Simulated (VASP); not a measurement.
# ScAl3N3 (Pm-3m) in VASP: further runs

The runs below take ScAl3N3 through single point, with PBE.

All numbers are computed with VASP 6.6.1; they aren't measurements. Logs are shortened: lines on timing, memory, paths and dates and some standing lists are left out, and cuts for length are marked.

## Step 1: The cell of the first run

It takes space group Pm-3m (No. 221, cubic). Conventional cell: a = 4.743 Å, b = 4.743 Å, c = 4.743 Å, α = 90.00°, β = 90.00°, γ = 90.00°. Sc (site symmetry m-3m) has 6 Al at 2.37 Å within 3.1 Å. Within 3.1 Å of Al (site symmetry 4/mmm) lie 2 Sc at 2.37 Å and 4 N at 2.37 Å. Within 3.1 Å of N (site symmetry 4/mmm) lie 4 Al at 2.37 Å.

## Step 2: Single point, PBE

Contents of INCAR:

```
PREC = Accurate
ENCUT = 600
EDIFF = 1E-6
ISMEAR = 0
SIGMA = 0.2
LREAL = False
LASPH = True
NELM = 120
ALGO = Normal
ISIF = 2
LWAVE = False
LCHARG = False
GGA = PE
NBANDS = 26
GGA_COMPAT = False
```

Contents of KPOINTS:

```
regular mesh
0
Gamma
  4 4 4
```

Contents of POSCAR:

```
ScAl3N3
1.0
    4.7429745396      0.0000000000      0.0000000000
    0.0000000000      4.7429745396      0.0000000000
    0.0000000000      0.0000000000      4.7429745396
Sc Al N
1 3 3
Direct
    0.5000000000      0.5000000000      0.5000000000
    0.5000000000      0.5000000000      0.0000000000
    0.0000000000      0.5000000000      0.5000000000
    0.5000000000      0.0000000000      0.5000000000
    0.5000000000      0.0000000000      0.0000000000
    0.0000000000      0.5000000000      0.0000000000
    0.0000000000      0.0000000000      0.5000000000
```

Potentials or basis: VASP PAW PBE potentials, release 64 (Sc_sv, Al, N).

The run is started by

```
cat potpaw_PBE.64/Sc_sv/POTCAR potpaw_PBE.64/Al/POTCAR potpaw_PBE.64/N/POTCAR > POTCAR
mpirun -np 1 vasp_std > vasp.out
```

OUTCAR:

```text
PREC = Accurate
   ENCUT = 600
   EDIFF = 1E-6
   ISMEAR = 0
   LREAL = False
   LASPH = True
   NELM = 120
   ISIF = 2
   GGA = PE

 ion  position               nearest neighbor table
   1  0.500  0.500  0.500-   2 2.37   3 2.37   4 2.37   2 2.37   4 2.37   3 2.37
   2  0.500  0.500  0.000-   1 2.37   5 2.37   6 2.37   1 2.37   5 2.37   6 2.37   3 3.35   4 3.35
                             4 3.35   4 3.35   4 3.35   3 3.35   3 3.35   3 3.35
   3  0.000  0.500  0.500-   1 2.37   6 2.37   7 2.37   6 2.37   7 2.37   1 2.37   2 3.35   4 3.35
                             4 3.35   2 3.35   2 3.35   4 3.35   2 3.35   4 3.35
   4  0.500  0.000  0.500-   1 2.37   5 2.37   7 2.37   5 2.37   1 2.37   7 2.37   2 3.35   3 3.35
                             2 3.35   3 3.35   2 3.35   3 3.35   2 3.35   3 3.35
   5  0.500  0.000  0.000-   2 2.37   4 2.37   4 2.37   2 2.37
   6  0.000  0.500  0.000-   2 2.37   3 2.37   3 2.37   2 2.37
   7  0.000  0.000  0.500-   3 2.37   4 2.37   3 2.37   4 2.37

  LATTYP: Found a simple cubic cell.
 ALAT       =     4.7429745396

  Lattice vectors:

 A1 = (   4.7429745396,   0.0000000000,   0.0000000000)
 A2 = (   0.0000000000,   4.7429745396,   0.0000000000)
 A3 = (   0.0000000000,   0.0000000000,   4.7429745396)

Analysis of symmetry for initial positions (statically):
=====================================================================
 Subroutine PRICEL returns:
 Original cell was already a primitive cell.

 Routine SETGRP: Setting up the symmetry group for a
 simple cubic supercell.

 Subroutine GETGRP returns: Found 48 space group operations
 (whereof 48 operations were pure point group operations)
 out of a pool of 48 trial point group operations.

The static configuration has the point symmetry O_h .

Analysis of symmetry for dynamics (positions and initial velocities):
=====================================================================
 Subroutine PRICEL returns:
 Original cell was already a primitive cell.

 Routine SETGRP: Setting up the symmetry group for a
 simple cubic supercell.

 Subroutine GETGRP returns: Found 48 space group operations
 (whereof 48 operations were pure point group operations)
 out of a pool of 48 trial point group operations.

The dynamic configuration has the point symmetry O_h .

 Subroutine INISYM returns: Found 48 space group operations
 (whereof 48 operations are pure point group operations),
 and found     1 'primitive' translations

----------------------------------------------------------------------------------------

                                     Primitive cell

  volume of cell :     106.6970

  direct lattice vectors                    reciprocal lattice vectors
     4.742974540  0.000000000  0.000000000     0.210838155  0.000000000  0.000000000
     0.000000000  4.742974540  0.000000000     0.000000000  0.210838155  0.000000000
     0.000000000  0.000000000  4.742974540     0.000000000  0.000000000  0.210838155

  length of vectors
     4.742974540  4.742974540  4.742974540     0.210838155  0.210838155  0.210838155

  position of ions in fractional coordinates (direct lattice)
     0.500000000  0.500000000  0.500000000
     0.500000000  0.500000000  0.000000000
     0.000000000  0.500000000  0.500000000
     0.500000000  0.000000000  0.500000000
     0.500000000  0.000000000  0.000000000
     0.000000000  0.500000000  0.000000000
     0.000000000  0.000000000  0.500000000

  ion indices of the primitive-cell ions
   primitive index   ion index
                 1           1
                 2           2
                 3           3
                 4           4
                 5           5
                 6           6
                 7           7

----------------------------------------------------------------------------------------

 KPOINTS: regular mesh

Automatic generation of k-mesh.
 Grid dimensions read from file:
 generate k-points for:    4    4    4

 Generating k-lattice:

  Cartesian coordinates                     Fractional coordinates (reciprocal lattice)
     0.052709539  0.000000000  0.000000000     0.250000000  0.000000000  0.000000000
     0.000000000  0.052709539  0.000000000     0.000000000  0.250000000  0.000000000
     0.000000000  0.000000000  0.052709539     0.000000000  0.000000000  0.250000000

  Length of vectors
     0.052709539  0.052709539  0.052709539

  Shift w.r.t. Gamma in fractional coordinates (k-lattice)
     0.000000000  0.000000000  0.000000000

 Subroutine IBZKPT returns following result:
 ===========================================

 Found     10 irreducible k-points:

 Following reciprocal coordinates:
            Coordinates               Weight
  0.000000  0.000000  0.000000      1.000000
  0.250000  0.000000  0.000000      6.000000
  0.500000  0.000000  0.000000      3.000000
  0.250000  0.250000  0.000000     12.000000
  0.500000  0.250000  0.000000     12.000000
  0.500000  0.500000  0.000000      3.000000
  0.250000  0.250000  0.250000      8.000000
  0.500000  0.250000  0.250000     12.000000
  0.500000  0.500000  0.250000      6.000000
  0.500000  0.500000  0.500000      1.000000
   k-points           NKPTS =     10   k-points in BZ     NKDIM =     10   number of bands    NBANDS=     26
   number of dos      NEDOS =    301   number of ions     NIONS =      7
   total plane-waves  NPLWV =  64000
   dimension x,y,z NGX =    40 NGY =   40 NGZ =   40
   dimension x,y,z NGXF=    80 NGYF=   80 NGZF=   80
   ions per type =               1   3   3
   NGX,Y,Z   is equivalent  to a cutoff of  14.02, 14.02, 14.02 a.u.
   NGXF,Y,Z  is equivalent  to a cutoff of  28.04, 28.04, 28.04 a.u.
 SYSTEM =  unknown system
   PREC   = accura    normal or accurate (medium, high low for compatibility)
   ISTART =      0    job   : 0-new  1-cont  2-samecut
   ICHARG =      2    charge: 1-file 2-atom 10-const
   ISPIN  =      1    spin polarized calculation?
   LNONCOLLINEAR =      F non collinear calculations
   LSORBIT =      F    spin-orbit coupling
   LASPH  =      T    aspherical Exc in radial PAW
   ENCUT  =  600.0 eV  44.10 Ry    6.64 a.u.   9.47  9.47  9.47*2*pi/ulx,y,z
   NELM   =    120;   NELMIN=  2; NELMDL= -5     # of ELM steps
   EDIFF  = 0.1E-05   stopping-criterion for ELM
   LREAL  =      F    real-space projection
   EDIFFG = 0.1E-04   stopping-criterion for IOM
   NSW    =      0    number of steps for IOM
   IBRION =     -1    ionic relax: 0-MD 1-quasi-New 2-CG
   NFREE  =      0    steps in history (QN), initial steepest desc. (CG)
   ISIF   =      2    stress and relaxation
   ISYM   =      2    0-nonsym 1-usesym 2-fastsym
   POTIM  = 0.5000    time-step for ionic-motion
   TEBEG  =    0.0;   TEEND  =   0.0 temperature during run
   PSTRESS=    0.0 pullay stress
   NELECT =      35.0000    total number of electrons
   NUPDOWN=      -1.0000    fix difference up-down
   EMIN   =  10.00;   EMAX   =-10.00  energy-range for DOS
   EFERMI =   0.00;   METHOD = LEGACY
   ISMEAR =     0;   SIGMA  =   0.20  broadening in eV -4-tet -1-fermi 0-gaus
   EFERMI_NEDOS =   21; number of points for ismear=-14 and -15
   IALGO  =     38    algorithm
   IMIX   =      4    mixing-type and parameters
     AMIX     =   0.40;   BMIX     =  1.00
     AMIX_MAG =   1.60;   BMIX_MAG =  1.00
  volume/ion in A,a.u.               =      15.24       102.86
  Fermi-wavevector in a.u.,A,eV,Ry     =   1.129051  2.133596 17.344097  1.274755
  Thomas-Fermi vector in A             =   2.265743
   LORBIT       =      0    0 simple, 1 ext, 2 COOP (PROOUT), +10 PAW based schemes
   GGA     = PE    functional components
   LHFCALC =     F    Hartree Fock is set to
   AEXX    =    0.0000 exact exchange contribution
   IVDW    =     0    specifies the selected vdW correction
   LEPSILON=     F    determine dielectric tensor
   LRPA    =     F    only Hartree local field effects (RPA)
 non-spin polarized calculation
 Gauss-broadening in eV      SIGMA  =   0.20
  energy-cutoff  :      600.00
  volume of cell :      106.70
 maximum number of plane-waves:      3585
 NGX is ok and might be reduce to    40
   NGX = 19   NGY = 19   NGZ = 19

 number of electron      35.0000001 magnetization

 Free energy of the ion-electron system (eV)
  ---------------------------------------------------
  ext. energy  EPLUGINS =         0.00000000
  ---------------------------------------------------
  free energy    TOTEN  =       -29.73800180 eV

  energy without entropy =      -29.54069940  energy(sigma->0) =      -29.63935060

 E-fermi :   4.1100     XC(G=0):  -9.8715

 val. band max:        4.1087212450   @ k =   0.2500   0.2500   0.2500
 cond. band min:       4.1789217533   @ k =   0.2500   0.2500   0.0000
 fundamental gap:      0.0702005084
 Fermi energy:         4.1099902143

 k-point     1 :       0.0000    0.0000    0.0000
  band No.  band energies     occupation
      1     -44.1734      2.00000
      2     -23.1027      2.00000
      3     -23.1027      2.00000
      4     -23.1027      2.00000
      5      -9.5763      2.00000
      6      -8.2922      2.00000
[... 18 lines left out ...]
     25       7.9001      0.00000
     26       9.6982      0.00000

 k-point     2 :       0.2500    0.0000    0.0000
  band No.  band energies     occupation
      1     -44.1730      2.00000
      2     -23.1116      2.00000
      3     -23.1026      2.00000
      4     -23.1026      2.00000
      5      -9.3951      2.00000
      6      -8.4653      2.00000
[... 18 lines left out ...]
     25       7.5129      0.00000
     26       9.8705      0.00000

 k-point     3 :       0.5000    0.0000    0.0000
  band No.  band energies     occupation
      1     -44.1725      2.00000
      2     -23.1204      2.00000
      3     -23.1025      2.00000
      4     -23.1025      2.00000
      5      -9.0506      2.00000
      6      -8.8033      2.00000
[... 166 lines left out ...]
 k-point     9 :       0.5000    0.5000    0.2500
  band No.  band energies     occupation
      1     -44.1711      2.00000
      2     -23.1196      2.00000
      3     -23.1196      2.00000
      4     -23.1108      2.00000
      5      -8.6229      2.00000
      6      -8.6229      2.00000
[... 18 lines left out ...]
     25       7.0245      0.00000
     26      10.3465      0.00000

 k-point    10 :       0.5000    0.5000    0.5000
  band No.  band energies     occupation
      1     -44.1706      2.00000
      2     -23.1194      2.00000
      3     -23.1194      2.00000
      4     -23.1194      2.00000
      5      -8.5873      2.00000
      6      -8.5873      2.00000
[... 18 lines left out ...]
     25       7.4519      0.00000
     26      11.3304      0.00000

------------------------ aborting loop because EDIFF is reached ----------------------------------------

  FORCE on cell =-STRESS in cart. coord.  units (eV):
  Direction    XX          YY          ZZ          XY          YZ          ZX
  --------------------------------------------------------------------------------------
  -------------------------------------------------------------------------------------
  Total        0.4217724      0.4217724      0.4217724      0.0000000      0.0000000     -0.0000000
  in kB        6.3333925      6.3333925      6.3333925      0.0000000      0.0000000     -0.0000000
  external PRESSURE =       6.3333925 kB  Pullay stress =       0.0000000 kB

 VOLUME and BASIS-vectors are now :
 -----------------------------------------------------------------------------
  energy-cutoff  :      600.00
  volume of cell :      106.70
      direct lattice vectors                 reciprocal lattice vectors
     4.742974540  0.000000000  0.000000000     0.210838155  0.000000000  0.000000000
     0.000000000  4.742974540  0.000000000     0.000000000  0.210838155  0.000000000
     0.000000000  0.000000000  4.742974540     0.000000000  0.000000000  0.210838155

 POSITION                                       TOTAL-FORCE (eV/Angst)
 -----------------------------------------------------------------------------------
      2.37149      2.37149      2.37149         0.000000      0.000000      0.000000
      2.37149      2.37149      0.00000         0.000000      0.000000      0.000000
      0.00000      2.37149      2.37149         0.000000      0.000000      0.000000
      2.37149      0.00000      2.37149         0.000000      0.000000      0.000000
      2.37149      0.00000      0.00000         0.000000      0.000000      0.000000
      0.00000      2.37149      0.00000         0.000000      0.000000      0.000000
      0.00000      0.00000      2.37149         0.000000      0.000000      0.000000
 -----------------------------------------------------------------------------------
    total drift:                               -0.000000      0.000000     -0.000000

  FREE ENERGIE OF THE ION-ELECTRON SYSTEM (eV)
  ---------------------------------------------------
  free  energy   TOTEN  =       -29.7380017984 eV

  energy  without entropy=      -29.5406994018  energy(sigma->0) =      -29.63935060
```

Wall time 40 s (1 thread of Intel Xeon Platinum 8259CL at 2.50GHz (Skylake/Cascade Lake), shared host); peak memory 0.24 GiB.

Results:

| Property | Result |
| --- | --- |
| Free energy | -29.7380 eV |
| Pressure | 0.6 GPa |

## Step 3: Single point, PBE

This run uses another cell than the first one, of 15.28 Å³/atom, 1.003 times its volume.

Contents of INCAR:

```
PREC = Accurate
ENCUT = 600
EDIFF = 1E-6
ISMEAR = 0
SIGMA = 0.2
LREAL = F
LASPH = T
NELM = 120
ALGO = Normal
ISIF = 2
LWAVE = F
LCHARG = T
GGA = PE
LELF = T
LVHAR = T
NBANDS = 26
GGA_COMPAT = F
```

KPOINTS is that of step 2.

Contents of POSCAR:

```
ScAl3N3
1.0
    4.7471760108      0.0000000000      0.0000000000
    0.0000000000      4.7471760108      0.0000000000
    0.0000000000      0.0000000000      4.7471760108
Sc Al N
1 3 3
Direct
    0.0000000000      0.0000000000      0.0000000000
    0.5000000000      0.0000000000      0.0000000000
    0.0000000000      0.5000000000      0.0000000000
    0.0000000000      0.0000000000      0.5000000000
    0.0000000000      0.5000000000      0.5000000000
    0.5000000000      0.0000000000      0.5000000000
    0.5000000000      0.5000000000      0.0000000000
```

Potentials or basis: VASP PAW PBE potentials, release 64 (Sc_sv, Al, N).

The run is started by

```
cat potpaw_PBE.64/Sc_sv/POTCAR potpaw_PBE.64/Al/POTCAR potpaw_PBE.64/N/POTCAR > POTCAR
mpirun -np 1 vasp_std > vasp.out
```

Run time: 43 s. Hardware: 1 thread of Intel Xeon Platinum 8259CL at 2.50GHz (Skylake/Cascade Lake), shared host; peak memory 0.24 GiB.

The run converged. Its results:

```yaml
Free_energy: -29.7392 eV
Pressure: 0.5 GPa
```

Levels at points of the mesh, in eV from the Fermi level:
| k point | band 15 | band 16 | band 17 | band 18 | band 19 | band 20 | band 21 | band 22 |
| --- | --- | --- | --- | --- | --- | --- | --- | --- |
| (0.00, 0.00, 0.00) | -2.31 | -2.31 | -0.03 | -0.03 | -0.03 | 0.86 | 0.86 | 0.86 |
| (0.50, 0.00, 0.00) | -0.64 | -0.60 | -0.27 | -0.27 | 0.53 | 0.84 | 0.95 | 2.26 |
| (0.50, 0.50, 0.00) | -1.04 | -0.75 | 0.27 | 0.56 | 1.07 | 1.09 | 1.44 | 1.76 |
| (0.50, 0.50, 0.50) | -1.21 | -0.06 | -0.06 | 0.33 | 0.33 | 0.51 | 0.51 | 0.51 |
